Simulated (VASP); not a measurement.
Set up this calculation in VASP 6.6.1, as the native input.

```
Task                   : single point
Functional             : PBE
Potentials or basis    : VASP PAW PBE potentials, release 64 (Si, S)
Cutoff                 : 500 eV
k mesh                 : 4 × 4 × 2
Occupations            : gaussian, width 0.2 eV
Spin                   : no spin polarisation
Dipole correction      : no
Further INCAR settings : ALGO = Normal; EDIFF = 1e-06; NBANDS = 33
```

The structure of Si4S lies in POSCAR:

```
Si4S
1.0
    4.3874603722      0.0000000000      0.0000000000
    0.0000000000      4.3874603722      0.0000000000
    0.0000000000      0.0000000000      9.6299033269
Si S
8 2
Direct
    0.0000000000      0.0000000000      0.0000000000
    0.5000000000      0.5000000000      0.0000000000
    0.5000000000      0.0000000000      0.6001130856
    0.0000000000      0.5000000000      0.3998869144
    0.5000000000      0.5000000000      0.2825681987
    0.0000000000      0.0000000000      0.2825681987
    0.0000000000      0.0000000000      0.7174318013
    0.5000000000      0.5000000000      0.7174318013
    0.0000000000      0.5000000000      0.7921277458
    0.5000000000      0.0000000000      0.2078722542
```

The cell was generated, and may not be a known phase.

These files were run (other wordings do the same):

INCAR

```
PREC = Accurate ; ENCUT = 500
EDIFF = 1E-6 ; ISMEAR = 0
SIGMA = 0.2 ; LREAL = False
LASPH = True ; NELM = 120
ALGO = Normal ; ISIF = 2
LWAVE = False ; LCHARG = False
GGA = PE ; NBANDS = 33
GGA_COMPAT = False
```

KPOINTS

```
Automatic mesh
0
Gamma
  4 4 2
```

Potentials or basis: VASP PAW PBE potentials, release 64 (Si, S).

Launch:

```sh
$ cat potpaw_PBE.64/Si/POTCAR potpaw_PBE.64/S/POTCAR > POTCAR
$ mpirun -np 1 vasp_std > vasp.out
```

Results of the run:

* Pressure: -0.2 GPa
* Largest force: 0.020 eV/Å
* Band gap on the k mesh: zero (bands 22 and 23 overlap by 1.34 eV)

Run time: 71 s on 1 thread of Intel Xeon 8481C, with other jobs on the host, peak memory 0.26 GiB.
